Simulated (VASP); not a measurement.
A run of VASP 6.6.1:

INCAR

```
PREC     = Accurate       # precision mode
ENCUT    = 600            # plane-wave cutoff, eV
EDIFF    = 1E-7           # SCF threshold, eV
ISMEAR   = 0              # smearing method
SIGMA    = 0.15           # smearing width, eV
LREAL    = F              # projectors in reciprocal space
LASPH    = T              # aspherical terms in the spheres
NELM     = 120            # most SCF steps
ALGO     = Normal         # electronic algorithm
ISIF     = 3              # what is computed and relaxed
LWAVE    = F              # write WAVECAR
LCHARG   = F              # write CHGCAR
GGA      = PE             # functional
IBRION   = 2              # ionic algorithm
NSW      = 36             # ionic steps
EDIFFG   = -0.08          # ionic threshold
GGA_COMPAT= F            
NELMIN   = 4
```

File KPOINTS:

```
Automatic mesh
0
Gamma
  3 3 3
```

POSCAR

```
MgCd2O3
1.0
    2.7710741500     -4.1695205400      0.0000000000
    2.7710741500      4.1695205400      0.0000000000
    0.0000000000      0.0000000000      3.9066714200
Mg Cd O
1 2 3
Direct
    0.5000000000      0.5000000000      0.5000000000
    0.7810182600      0.2189817400      0.0000000000
    0.2189817400      0.7810182600      0.0000000000
    0.5000000000      0.5000000000      0.0000000000
    0.0000000000      0.0000000000      0.2653608400
    0.0000000000      0.0000000000      0.7346391600
```

Potentials or basis: VASP PAW PBE potentials, release 64 (Mg, Cd, O).

Command:

```console
$ cat potpaw_PBE.64/Mg/POTCAR potpaw_PBE.64/Cd/POTCAR potpaw_PBE.64/O/POTCAR > POTCAR
$ mpirun -np 1 vasp_std > vasp.out
```

Hardware: 1 thread of Intel(R) Xeon(R) Processor (Emerald Rapids), with other jobs on the host.

Problem. How long does it take, and how much memory?

Solution. Run time: 6.7 min on 1 thread of Intel(R) Xeon(R) Processor (Emerald Rapids), with other jobs on the host, peak memory 0.24 GiB. Counts: scf iterations 127, k points 8, ion steps 12.
